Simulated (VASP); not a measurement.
# Bi2B (Fm-3m) in VASP: single point with PBEsol

Aim: the single point of Bi2B with PBEsol.

Everything below comes from runs of VASP 6.6.1. Logs are shortened: lines on timing, memory, paths and dates and some standing lists are left out, and cuts for length are marked.

**1. The cell of the first run**

The structure is cubic, space group Fm-3m (No. 225). Conventional cell: a = 6.819 Å, b = 6.819 Å, c = 6.819 Å, α = 90.00°, β = 90.00°, γ = 90.00°. Bi (site symmetry -43m) has 4 B at 2.95 Å and 6 Bi at 3.41 Å within 3.9 Å. B (site symmetry m-3m) has 8 Bi at 2.95 Å within 3.9 Å.

**2. Single point, PBEsol**

The input, POSCAR:

```
Bi2B
1.0
    0.0000000000      3.4096000000      3.4096000000
    3.4096000000      0.0000000000      3.4096000000
    3.4096000000      3.4096000000      0.0000000000
Bi B
2 1
Direct
    0.2500000000      0.2500000000      0.2500000000
    0.7500000000      0.7500000000      0.7500000000
    0.0000000000      0.0000000000      0.0000000000
```

The input, INCAR.step1:

```
ALGO = Normal
EDIFF = 1E-6
ENCUT = 420
GGA = PS
GGA_COMPAT = F
ISIF = 2
ISMEAR = -1
LASPH = T
LCHARG = T
LORBIT = 11
LREAL = F
LWAVE = F
NBANDS = 24
NEDOS = 2001
NELM = 120
PREC = Accurate
SIGMA = 0.0153
```

The input, KPOINTS.step1:

```
k-points
0
Gamma
  9 9 9
```

The input, INCAR.step2:

```
ALGO = Normal
EDIFF = 1E-6
ENCUT = 420
GGA = PS
GGA_COMPAT = F
ICHARG = 11
ISIF = 2
ISMEAR = -5
LASPH = T
LCHARG = F
LORBIT = 11
LREAL = F
LWAVE = F
NEDOS = 1001
NELM = 120
PREC = Accurate
SIGMA = 0.0153
```

The input, KPOINTS.step2:

```
k-points
0
Gamma
  14 14 14
```

Potentials or basis: VASP PAW PBE potentials, release 64 (Bi_d, B).

Run with:

```sh
$ cat potpaw_PBE.64/Bi_d/POTCAR potpaw_PBE.64/B/POTCAR > POTCAR
$ cp INCAR.step1 INCAR
$ cp KPOINTS.step1 KPOINTS
$ mpirun -np 1 vasp_std > vasp.out
$ cp INCAR.step2 INCAR
$ cp KPOINTS.step2 KPOINTS
$ mpirun -np 1 vasp_std > vasp.out
```

OUTCAR:

```text
EDIFF = 1E-6
   ENCUT = 420
   GGA = PS
   ICHARG = 11
   ISIF = 2
   ISMEAR = -5
   LASPH = T
   LORBIT = 11
   LREAL = F
   NELM = 120
   PREC = Accurate

 ion  position               nearest neighbor table
   1  0.250  0.250  0.250-   3 2.95   3 2.95   3 2.95   3 2.95   2 3.41   2 3.41   2 3.41   2 3.41
                             2 3.41   2 3.41
   2  0.750  0.750  0.750-   3 2.95   3 2.95   3 2.95   3 2.95   1 3.41   1 3.41   1 3.41   1 3.41
                             1 3.41   1 3.41
   3  0.000  0.000  0.000-   2 2.95   2 2.95   2 2.95   1 2.95   1 2.95   1 2.95   2 2.95   1 2.95

  LATTYP: Found a face centered cubic cell.
 ALAT       =     6.8192000000

  Lattice vectors:

 A1 = (   0.0000000000,   3.4096000000,   3.4096000000)
 A2 = (   3.4096000000,   0.0000000000,   3.4096000000)
 A3 = (   3.4096000000,   3.4096000000,   0.0000000000)

Analysis of symmetry for initial positions (statically):
=====================================================================
 Subroutine PRICEL returns:
 Original cell was already a primitive cell.

 Routine SETGRP: Setting up the symmetry group for a
 face centered cubic supercell.

 Subroutine GETGRP returns: Found 48 space group operations
 (whereof 48 operations were pure point group operations)
 out of a pool of 48 trial point group operations.

The static configuration has the point symmetry O_h .

Analysis of symmetry for dynamics (positions and initial velocities):
=====================================================================
 Subroutine PRICEL returns:
 Original cell was already a primitive cell.

 Routine SETGRP: Setting up the symmetry group for a
 face centered cubic supercell.

 Subroutine GETGRP returns: Found 48 space group operations
 (whereof 48 operations were pure point group operations)
 out of a pool of 48 trial point group operations.

The dynamic configuration has the point symmetry O_h .

 Subroutine INISYM returns: Found 48 space group operations
 (whereof 48 operations are pure point group operations),
 and found     1 'primitive' translations

----------------------------------------------------------------------------------------

                                     Primitive cell

  volume of cell :      79.2757

  direct lattice vectors                    reciprocal lattice vectors
     0.000000000  3.409600000  3.409600000    -0.146644768  0.146644768  0.146644768
     3.409600000  0.000000000  3.409600000     0.146644768 -0.146644768  0.146644768
     3.409600000  3.409600000  0.000000000     0.146644768  0.146644768 -0.146644768

  length of vectors
     4.821902562  4.821902562  4.821902562     0.253996188  0.253996188  0.253996188

  position of ions in fractional coordinates (direct lattice)
     0.250000000  0.250000000  0.250000000
     0.750000000  0.750000000  0.750000000
     0.000000000  0.000000000  0.000000000

  ion indices of the primitive-cell ions
   primitive index   ion index
                 1           1
                 2           2
                 3           3

----------------------------------------------------------------------------------------

 KPOINTS: k-points

Automatic generation of k-mesh.
 Grid dimensions read from file:
 generate k-points for:   14   14   14

 Generating k-lattice:

  Cartesian coordinates                     Fractional coordinates (reciprocal lattice)
    -0.010474626  0.010474626  0.010474626     0.071428571  0.000000000  0.000000000
     0.010474626 -0.010474626  0.010474626     0.000000000  0.071428571  0.000000000
     0.010474626  0.010474626 -0.010474626     0.000000000  0.000000000  0.071428571

  Length of vectors
     0.018142585  0.018142585  0.018142585

  Shift w.r.t. Gamma in fractional coordinates (k-lattice)
     0.000000000  0.000000000  0.000000000

 TETIRR: Found    389 inequivalent tetrahedra from    16464

 Subroutine IBZKPT returns following result:
 ===========================================

 Found    104 irreducible k-points:

 Following reciprocal coordinates:
            Coordinates               Weight
  0.000000  0.000000  0.000000      1.000000
  0.071429  0.000000  0.000000      8.000000
  0.142857  0.000000  0.000000      8.000000
  0.214286  0.000000  0.000000      8.000000
  0.285714  0.000000  0.000000      8.000000
  0.357143  0.000000  0.000000      8.000000
[... 16 lines left out ...]
  0.214286  0.142857  0.000000     24.000000
  0.285714  0.142857  0.000000     24.000000
 [... further k-points ...]
   k-points           NKPTS =    104   k-points in BZ     NKDIM =    104   number of bands    NBANDS=     20
   number of dos      NEDOS =   1001   number of ions     NIONS =      3
   total plane-waves  NPLWV =  32768
   dimension x,y,z NGX =    32 NGY =   32 NGZ =   32
   dimension x,y,z NGXF=    64 NGYF=   64 NGZF=   64
   ions per type =               2   1
   NGX,Y,Z   is equivalent  to a cutoff of  11.03, 11.03, 11.03 a.u.
   NGXF,Y,Z  is equivalent  to a cutoff of  22.07, 22.07, 22.07 a.u.
 SYSTEM =  unknown system
   PREC   = accura    normal or accurate (medium, high low for compatibility)
   ISTART =      0    job   : 0-new  1-cont  2-samecut
   ICHARG =     11    charge: 1-file 2-atom 10-const
   ISPIN  =      1    spin polarized calculation?
   LNONCOLLINEAR =      F non collinear calculations
   LSORBIT =      F    spin-orbit coupling
   LASPH  =      T    aspherical Exc in radial PAW
   ENCUT  =  420.0 eV  30.87 Ry    5.56 a.u.   8.06  8.06  8.06*2*pi/ulx,y,z
   NELM   =    120;   NELMIN=  2; NELMDL=  0     # of ELM steps
   EDIFF  = 0.1E-05   stopping-criterion for ELM
   LREAL  =      F    real-space projection
   EDIFFG = 0.1E-04   stopping-criterion for IOM
   NSW    =      0    number of steps for IOM
   IBRION =     -1    ionic relax: 0-MD 1-quasi-New 2-CG
   NFREE  =      0    steps in history (QN), initial steepest desc. (CG)
   ISIF   =      2    stress and relaxation
   ISYM   =      2    0-nonsym 1-usesym 2-fastsym
   POTIM  = 0.5000    time-step for ionic-motion
   TEBEG  =    0.0;   TEEND  =   0.0 temperature during run
   PSTRESS=    0.0 pullay stress
   NELECT =      33.0000    total number of electrons
   NUPDOWN=      -1.0000    fix difference up-down
   EMIN   =  10.00;   EMAX   =-10.00  energy-range for DOS
   EFERMI =   0.00;   METHOD = LEGACY
   ISMEAR =    -5;   SIGMA  =   0.02  broadening in eV -4-tet -1-fermi 0-gaus
   EFERMI_NEDOS =   21; number of points for ismear=-14 and -15
   IALGO  =     38    algorithm
   IMIX   =      4    mixing-type and parameters
     AMIX     =   0.40;   BMIX     =  1.00
     AMIX_MAG =   1.60;   BMIX_MAG =  1.00
  volume/ion in A,a.u.               =      26.43       178.33
  Fermi-wavevector in a.u.,A,eV,Ry     =   1.222361  2.309927 20.329358  1.494166
  Thomas-Fermi vector in A             =   2.357510
   LORBIT       =     11    0 simple, 1 ext, 2 COOP (PROOUT), +10 PAW based schemes
   GGA     = PS    functional components
   LHFCALC =     F    Hartree Fock is set to
   AEXX    =    0.0000 exact exchange contribution
   IVDW    =     0    specifies the selected vdW correction
   LEPSILON=     F    determine dielectric tensor
   LRPA    =     F    only Hartree local field effects (RPA)
 non-spin polarized calculation
 Fermi weights with tetrahedron method with Bloechl corrections
  energy-cutoff  :      420.00
  volume of cell :       79.28
 maximum number of plane-waves:      1572

 number of electron      32.9999984 magnetization

 Free energy of the ion-electron system (eV)
  ---------------------------------------------------
  ext. energy  EPLUGINS =         0.00000000
  ---------------------------------------------------
  free energy    TOTEN  =       -12.40706259 eV

  energy without entropy =      -12.40706259  energy(sigma->0) =      -12.40706259

 E-fermi :   6.4819     XC(G=0):  -9.9915

 val. band max:        6.4512352234   @ k =  -0.2857   0.0714   0.0000
 cond. band min:       6.4044031246   @ k =  -0.3571   0.3571   0.0000
 fundamental gap:     -0.0468320988
 Fermi energy:         6.4819213879

 k-point     1 :       0.0000    0.0000    0.0000
  band No.  band energies     occupation
      1     -16.7516      2.00000
      2     -16.7516      2.00000
      3     -16.6566      2.00000
      4     -16.6566      2.00000
      5     -16.6566      2.00000
      6     -16.5414      2.00000
[... 12 lines left out ...]
     19       5.5783      2.00000
     20       9.3324      0.00000

 k-point     2 :       0.0714    0.0000    0.0000
  band No.  band energies     occupation
      1     -16.7481      2.00000
      2     -16.7481      2.00000
      3     -16.6552      2.00000
      4     -16.6551      2.00000
      5     -16.6551      2.00000
      6     -16.5428      2.00000
[... 12 lines left out ...]
     19       6.0408      2.13964
     20       9.1817      0.00000

 k-point     3 :       0.1429    0.0000    0.0000
  band No.  band energies     occupation
      1     -16.7378      2.00000
      2     -16.7378      2.00000
      3     -16.6510      2.00000
      4     -16.6504      2.00000
      5     -16.6504      2.00000
      6     -16.5469      2.00000
[... 12 lines left out ...]
     19       6.8651     -0.08111
     20       8.9432      0.00000

 k-point     4 :       0.2143    0.0000    0.0000
  band No.  band energies     occupation
      1     -16.7211      2.00000
      2     -16.7211      2.00000
      3     -16.6442      2.00000
      4     -16.6429      2.00000
      5     -16.6429      2.00000
      6     -16.5535      2.00000
[... 12 lines left out ...]
     19       7.5335      0.00000
     20       9.0628      0.00000

 k-point     5 :       0.2857    0.0000    0.0000
  band No.  band energies     occupation
      1     -16.6989      2.00000
      2     -16.6989      2.00000
      3     -16.6351      2.00000
      4     -16.6331      2.00000
      5     -16.6331      2.00000
      6     -16.5624      2.00000
[... 12 lines left out ...]
     19       7.8574      0.00000
     20       9.2742      0.00000

 k-point     6 :       0.3571    0.0000    0.0000
  band No.  band energies     occupation
      1     -16.6721      2.00000
      2     -16.6721      2.00000
      3     -16.6241      2.00000
      4     -16.6216      2.00000
      5     -16.6216      2.00000
      6     -16.5732      2.00000
[... 12 lines left out ...]
     19       8.1695      0.00000
     20       9.6053      0.00000

 k-point     7 :       0.4286    0.0000    0.0000
  band No.  band energies     occupation
      1     -16.6421      2.00000
      2     -16.6421      2.00000
      3     -16.6120      2.00000
      4     -16.6092      2.00000
      5     -16.6092      2.00000
      6     -16.5851      2.00000
[... 12 lines left out ...]
     19       8.6175      0.00000
     20       9.9349      0.00000
[... 277 lines left out ...]
 k-point    20 :      -0.1429    0.0714    0.0000
  band No.  band energies     occupation
      1     -16.7384      2.00000
      2     -16.7219      2.00000
      3     -16.6501      2.00000
      4     -16.6492      2.00000
      5     -16.6424      2.00000
      6     -16.5535      2.00000
[... 12 lines left out ...]
     19       7.0799     -0.03757
     20       8.6640      0.00000

 k-point    21 :      -0.0714    0.0714    0.0000
  band No.  band energies     occupation
      1     -16.7466      2.00000
      2     -16.7382      2.00000
      3     -16.6541      2.00000
      4     -16.6536      2.00000
      5     -16.6501      2.00000
      6     -16.5469      2.00000
[... 12 lines left out ...]
     19       6.3408      1.15366
     20       8.8485      0.00000

 k-point    22 :       0.1429    0.1429    0.0000
  band No.  band energies     occupation
      1     -16.7500      2.00000
      2     -16.7183      2.00000
      3     -16.6585      2.00000
      4     -16.6441      2.00000
      5     -16.6441      2.00000
      6     -16.5517      2.00000
[... 12 lines left out ...]
     19       6.5031      0.17328
     20       7.8743      0.00000

 k-point    23 :       0.2143    0.1429    0.0000
  band No.  band energies     occupation
      1     -16.7458      2.00000
      2     -16.7002      2.00000
      3     -16.6578      2.00000
      4     -16.6371      2.00000
      5     -16.6371      2.00000
      6     -16.5576      2.00000
[... 12 lines left out ...]
     19       6.9909      0.00000
     20       7.8034      0.00000

 k-point    24 :       0.2857    0.1429    0.0000
  band No.  band energies     occupation
      1     -16.7350      2.00000
      2     -16.6775      2.00000
      3     -16.6539      2.00000
      4     -16.6283      2.00000
      5     -16.6279      2.00000
      6     -16.5656      2.00000
[... 12 lines left out ...]
     19       7.1690      0.00000
     20       8.4465      0.00000

 [... further k-points ...]

------------------------ aborting loop because EDIFF is reached ----------------------------------------

  FORCE on cell =-STRESS in cart. coord.  units (eV):
  Direction    XX          YY          ZZ          XY          YZ          ZX
  --------------------------------------------------------------------------------------
  -------------------------------------------------------------------------------------
  Total       -2.1293579     -2.1293579     -2.1293579     -0.0000000     -0.0000000     -0.0000000
  in kB      -43.0347171    -43.0347171    -43.0347171     -0.0000000     -0.0000000     -0.0000000
  external PRESSURE =     -43.0347171 kB  Pullay stress =       0.0000000 kB

 VOLUME and BASIS-vectors are now :
 -----------------------------------------------------------------------------
  energy-cutoff  :      420.00
  volume of cell :       79.28
      direct lattice vectors                 reciprocal lattice vectors
     0.000000000  3.409600000  3.409600000    -0.146644768  0.146644768  0.146644768
     3.409600000  0.000000000  3.409600000     0.146644768 -0.146644768  0.146644768
     3.409600000  3.409600000  0.000000000     0.146644768  0.146644768 -0.146644768

 POSITION                                       TOTAL-FORCE (eV/Angst)
 -----------------------------------------------------------------------------------
      1.70480      1.70480      1.70480         0.000000      0.000000     -0.000000
      5.11440      5.11440      5.11440        -0.000000     -0.000000      0.000000
      0.00000      0.00000      0.00000         0.000000      0.000000      0.000000
 -----------------------------------------------------------------------------------
    total drift:                               -0.000000     -0.000000      0.000000

  FREE ENERGIE OF THE ION-ELECTRON SYSTEM (eV)
  ---------------------------------------------------
  free  energy   TOTEN  =       -12.4070625940 eV

  energy  without entropy=      -12.4070625940  energy(sigma->0) =      -12.40706259

 total charge

# of ion       s       p       d       tot
------------------------------------------
    1        1.555   1.229   9.927  12.711
    2        1.555   1.229   9.927  12.711
    3        0.800   0.613   0.000   1.414
--------------------------------------------------
tot          3.911   3.071  19.854  26.836
```

It used 91 s of CPU time on 1 thread of Intel Xeon 8481C, on a shared host.

Results:

| Property | Result |
| --- | --- |
| Valence electrons inside the program's atomic spheres | Bi 12.71; B 1.41 |

Caveat: the PAW data sets were made with another functional, which shifts forces and pressure a little; spin-orbit coupling is left out, which moves the levels of the heavy elements.
